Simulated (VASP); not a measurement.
A run of VASP 6.6.1:

INCAR

```
SYSTEM = InAs
PREC = Accurate
ENCUT = 400
EDIFF = 1E-6
ISMEAR = 0
SIGMA = 0.05
LREAL = .FALSE.
LASPH = .TRUE.
NELM = 120
ALGO = Normal
ISIF = 2
LWAVE = .FALSE.
LCHARG = .FALSE.
LDIPOL = .TRUE.
IDIPOL = 3
DIPOL = 0.5 0.5 0.388
GGA = PE
IVDW = 12
NBANDS = 26
GGA_COMPAT = .FALSE.
NELMDL = -8
```

File KPOINTS:

```
Automatic mesh
0
G
  6 6 1
  0 0 0
```

The input POSCAR:

```
InAs
1.0
    4.3353547912      0.0000000000      0.0000000000
   -2.1676773956      3.7545273836      0.0000000000
    0.0000000000      0.0000000000     18.8390652132
In As
2 2
Direct
    0.3333333333      0.6666666667      0.2744049425
    1.0000000000      1.0000000000      0.5376628351
    0.6666666667      0.3333333333      0.2388653550
    0.6666666667      1.3333333333      0.5021232476
```

Potentials or basis: VASP PAW PBE potentials, release 64 (In_d, As).

The run is started by

```console
$ cat potpaw_PBE.64/In_d/POTCAR potpaw_PBE.64/As/POTCAR > POTCAR
$ mpirun -np 1 vasp_std > vasp.out
```

Hardware: 1 thread of Intel Xeon 8481C, on a shared host.

Q: Estimate the wall time of this run.

A: It took 57 s on 1 thread of Intel Xeon 8481C, on a shared host, peak memory 0.31 GiB. Counts: scf iterations 25, k points 7.
